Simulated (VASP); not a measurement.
# Be7S (P6/mmm) in VASP: a series of runs, part 2 of 2

VASP 6.6.1. Earlier steps stand in the parts before.

**4. Single point, PBE**

This run uses another cell than the first one, of 11.11 Å³/atom.

File INCAR:

```
  ALGO = Normal
  EDIFF = 1E-6
  ENCUT = 600
  GGA = PE
  GGA_COMPAT = F
  ISIF = 2
  ISMEAR = 0
  LASPH = T
  LCHARG = F
  LREAL = F
  LWAVE = F
  NBANDS = 20
  NELM = 120
  PREC = Accurate
  SIGMA = 0.1
```

File KPOINTS:

```
k-points
0
Gamma
  6 6 2
```

File POSCAR:

```
Be7S
1.0
    3.5483759190      0.0000000000      0.0000000000
   -1.7741879595      3.0729836881      0.0000000000
    0.0000000000      0.0000000000      8.1503127465
Be S
7 1
Direct
    0.3333333333      0.6666666667      0.8603526144
    0.6666666667      0.3333333333      0.8603526144
    0.6666666667      0.3333333333      0.1396473856
    0.3333333333      0.6666666667      0.1396473856
    0.0000000000      0.0000000000      0.0000000000
    0.0000000000      0.0000000000      0.2641981960
    0.0000000000      0.0000000000      0.7358018040
    0.0000000000      0.0000000000      0.5000000000
```

Potentials or basis: VASP PAW PBE potentials, release 64 (Be, S).

On the command line:

```console
cat potpaw_PBE.64/Be/POTCAR potpaw_PBE.64/S/POTCAR > POTCAR
mpirun -np 1 vasp_std > vasp.out
```

OUTCAR:

```text
EDIFF = 1E-6
   ENCUT = 600
   GGA = PE
   ISIF = 2
   ISMEAR = 0
   LASPH = T
   LREAL = F
   NELM = 120
   PREC = Accurate

 ion  position               nearest neighbor table
   1  0.333  0.667  0.860-   2 2.05   2 2.05   2 2.05   4 2.28   7 2.29   7 2.29   7 2.29   5 2.34
                             5 2.34   5 2.34
   2  0.667  0.333  0.860-   1 2.05   1 2.05   1 2.05   3 2.28   7 2.29   7 2.29   7 2.29   5 2.34
                             5 2.34   5 2.34
   3  0.667  0.333  0.140-   4 2.05   4 2.05   4 2.05   2 2.28   6 2.29   6 2.29   6 2.29   5 2.34
                             5 2.34   5 2.34
   4  0.333  0.667  0.140-   3 2.05   3 2.05   3 2.05   1 2.28   6 2.29   6 2.29   6 2.29   5 2.34
                             5 2.34   5 2.34
   5  0.000  0.000  0.000-   6 2.15   7 2.15   3 2.34   4 2.34   1 2.34   2 2.34   2 2.34   3 2.34
                             1 2.34   4 2.34   2 2.34   3 2.34   1 2.34   4 2.34
   6  0.000  0.000  0.264-   8 1.92   5 2.15   3 2.29   4 2.29   3 2.29   4 2.29   3 2.29   4 2.29

   7  0.000  0.000  0.736-   8 1.92   5 2.15   1 2.29   2 2.29   2 2.29   1 2.29   2 2.29   1 2.29

   8  0.000  0.000  0.500-   6 1.92   7 1.92

  LATTYP: Found a hexagonal cell.
 ALAT       =     3.5483759190
 C/A-ratio  =     2.2969135550

  Lattice vectors:

 A1 = (   3.5483759190,   0.0000000000,   0.0000000000)
 A2 = (  -1.7741879595,   3.0729836881,   0.0000000000)
 A3 = (   0.0000000000,   0.0000000000,   8.1503127465)

Analysis of symmetry for initial positions (statically):
=====================================================================
 Subroutine PRICEL returns:
 Original cell was already a primitive cell.

 Routine SETGRP: Setting up the symmetry group for a
 hexagonal supercell.

 Subroutine GETGRP returns: Found 24 space group operations
 (whereof 24 operations were pure point group operations)
 out of a pool of 24 trial point group operations.

The static configuration has the point symmetry D_6h.

Analysis of symmetry for dynamics (positions and initial velocities):
[... 137 lines left out ...]
   GGA     = PE    functional components
   LHFCALC =     F    Hartree Fock is set to
   AEXX    =    0.0000 exact exchange contribution
   IVDW    =     0    specifies the selected vdW correction
   LEPSILON=     F    determine dielectric tensor
   LRPA    =     F    only Hartree local field effects (RPA)
 non-spin polarized calculation
 Gauss-broadening in eV      SIGMA  =   0.10
  energy-cutoff  :      600.00
  volume of cell :       88.87
 maximum number of plane-waves:      2991
   NGX = 15   NGY = 15   NGZ = 33

 number of electron      20.0000001 magnetization

 Free energy of the ion-electron system (eV)
  ---------------------------------------------------
  ext. energy  EPLUGINS =         0.00000000
  ---------------------------------------------------
  free energy    TOTEN  =       -28.93535291 eV

  energy without entropy =      -28.91124786  energy(sigma->0) =      -28.92330039

 E-fermi :   4.0614     XC(G=0):  -9.6437

 val. band max:        4.0601172333   @ k =   0.3333   0.1667   0.5000
 cond. band min:       4.0662614828   @ k =   0.0000   0.0000   0.5000
 fundamental gap:      0.0061442494
 Fermi energy:         4.0613795856

 k-point     1 :       0.0000    0.0000    0.0000
  band No.  band energies     occupation
      1      -8.5359      2.00000
      2      -5.7330      2.00000
      3      -3.4490      2.00000
      4      -0.1608      2.00000
      5       0.9168      2.00000
      6       3.9461      1.89685
[... 311 lines left out ...]
     19      11.8355      0.00000
     20      12.7591      0.00000

------------------------ aborting loop because EDIFF is reached ----------------------------------------

  FORCE on cell =-STRESS in cart. coord.  units (eV):
  Direction    XX          YY          ZZ          XY          YZ          ZX
  --------------------------------------------------------------------------------------
  -------------------------------------------------------------------------------------
  Total       -0.0410212     -0.0410212      0.2326022      0.0000000      0.0000000      0.0000000
  in kB       -0.7395279     -0.7395279      4.1933422      0.0000000      0.0000000      0.0000000
  external PRESSURE =       0.9047621 kB  Pullay stress =       0.0000000 kB

 VOLUME and BASIS-vectors are now :
 -----------------------------------------------------------------------------
  energy-cutoff  :      600.00
  volume of cell :       88.87
      direct lattice vectors                 reciprocal lattice vectors
     3.548375919  0.000000000  0.000000000     0.281819070  0.162708316  0.000000000
    -1.774187960  3.072983688  0.000000000     0.000000000  0.325416631  0.000000000
     0.000000000  0.000000000  8.150312746     0.000000000  0.000000000  0.122694678

 POSITION                                       TOTAL-FORCE (eV/Angst)
 -----------------------------------------------------------------------------------
     -0.00000      2.04866      7.01214        -0.000000     -0.000000      0.115630
      1.77419      1.02433      7.01214         0.000000     -0.000000      0.115630
      1.77419      1.02433      1.13817         0.000000      0.000000     -0.115630
     -0.00000      2.04866      1.13817        -0.000000      0.000000     -0.115630
      0.00000      0.00000      0.00000        -0.000000      0.000000      0.000000
      0.00000      0.00000      2.15330        -0.000000     -0.000000      0.056708
      0.00000      0.00000      5.99701         0.000000      0.000000     -0.056708
      0.00000      0.00000      4.07516        -0.000000      0.000000      0.000000
 -----------------------------------------------------------------------------------
    total drift:                               -0.000000     -0.000000      0.000000

  FREE ENERGIE OF THE ION-ELECTRON SYSTEM (eV)
  ---------------------------------------------------
  free  energy   TOTEN  =       -28.9353529113 eV

  energy  without entropy=      -28.9112478621  energy(sigma->0) =      -28.92330039
```

OSZICAR:

```text
N       E                     dE             d eps       ncg     rms          rms(c)
DAV:   1     0.405576802938E+02    0.40558E+02   -0.86464E+03   560   0.941E+02
DAV:   2    -0.267196468674E+02   -0.67277E+02   -0.64256E+02   740   0.164E+02
DAV:   3    -0.303830144134E+02   -0.36634E+01   -0.35963E+01   776   0.322E+01
DAV:   4    -0.304345230981E+02   -0.51509E-01   -0.49689E-01   732   0.386E+00
DAV:   5    -0.304353078074E+02   -0.78471E-03   -0.78368E-03   740   0.501E-01    0.645E+00
DAV:   6    -0.297628624983E+02    0.67245E+00   -0.16493E+01   700   0.929E+00    0.410E+00
DAV:   7    -0.290021621619E+02    0.76070E+00   -0.91140E-01   720   0.546E+00    0.230E+00
DAV:   8    -0.290157136419E+02   -0.13551E-01   -0.11194E+00   696   0.375E+00    0.208E+00
DAV:   9    -0.289543512243E+02    0.61362E-01   -0.78583E-01   736   0.262E+00    0.785E-01
DAV:  10    -0.289655891618E+02   -0.11238E-01   -0.25320E-01   676   0.192E+00    0.779E-01
DAV:  11    -0.289348559880E+02    0.30733E-01   -0.98968E-02   672   0.106E+00    0.691E-02
DAV:  12    -0.289353167462E+02   -0.46076E-03   -0.47612E-03   676   0.341E-01    0.544E-02
DAV:  13    -0.289353286262E+02   -0.11880E-04   -0.53327E-05   760   0.416E-02    0.266E-02
DAV:  14    -0.289353597000E+02   -0.31074E-04   -0.47827E-05   644   0.344E-02    0.349E-02
DAV:  15    -0.289353546410E+02    0.50590E-05   -0.42411E-06   644   0.940E-03    0.150E-02
DAV:  16    -0.289353531382E+02    0.15028E-05   -0.39260E-06   588   0.674E-03    0.948E-03
DAV:  17    -0.289353529113E+02    0.22695E-06   -0.81700E-07   364   0.426E-03
   1 F= -.28935353E+02 E0= -.28923300E+02  d E =-.241050E-01
```

Wall time 63 s (1 thread of Intel Xeon 8481C, shared host); peak memory 0.22 GiB.

Results:

| Item | Value |
| --- | --- |
| Free energy | -28.9354 eV |
| Pressure | 0.1 GPa |
| Largest force | 0.116 eV/Å |
| Band gap on the k mesh | zero (bands 10 and 11 overlap by 1.87 eV) |

Forces on the atoms (eV/Å):
```
Be   0.000  0.000  0.116
Be   0.000  0.000  0.116
Be   0.000  0.000 -0.116
Be   0.000  0.000 -0.116
Be   0.000  0.000  0.000
Be   0.000  0.000  0.057
Be   0.000  0.000 -0.057
S    0.000  0.000  0.000
```

Levels at points of the mesh, in eV from the Fermi level:
```tsv
k point	band 7	band 8	band 9	band 10	band 11	band 12	band 13	band 14
(0.00, 0.00, 0.00)	-0.12	1.05	1.05	1.44	1.44	3.19	3.24	3.24
(0.50, 0.00, 0.00)	-3.55	-2.84	-0.45	-0.31	0.09	0.81	2.82	4.30
(0.00, 0.00, 0.50)	0.00	1.05	1.05	1.06	1.06	1.55	3.22	3.22
(0.50, 0.00, 0.50)	-2.76	-1.72	-1.57	-1.20	0.65	1.25	3.31	3.55
```

Caveat: the k points lie up to 0.39 Å⁻¹ apart, too coarse for converged energies and pressures of a metal.

**5. Overview**

```csv
cell,k mesh,smearing,gap on the mesh (eV),pressure (GPa),largest force (eV/Å)
"a = 5.735, b = 5.735, c = 4.257 Å, angles 90.0, 90.0, 120.0°, 8 atoms, atomic positions A",4 × 4 × 4,gaussian 0.2 eV,none,0.4,-
"a = 5.747, b = 5.747, c = 4.260 Å, angles 90.0, 90.0, 120.0°, 8 atoms, atomic positions A",4 × 4 × 4,gaussian 0.2 eV,none,0.1,0.01
"a = 3.548, b = 3.548, c = 8.150 Å, angles 90.0, 90.0, 120.0°, 8 atoms, atomic positions B",6 × 6 × 2,gaussian 0.1 eV,none,0.1,0.12
```

Alike in all rows: task single point; level PBE; potentials or basis VASP PAW PBE potentials, release 64 (Be, S); no spin polarisation; cutoff (eV) 600.

Caveats: all runs use coarse meshes.

Absolute energies hang on the potentials; compare differences alone.

The gap in the log of VASP goes by the Fermi energy; the results here count the filled bands.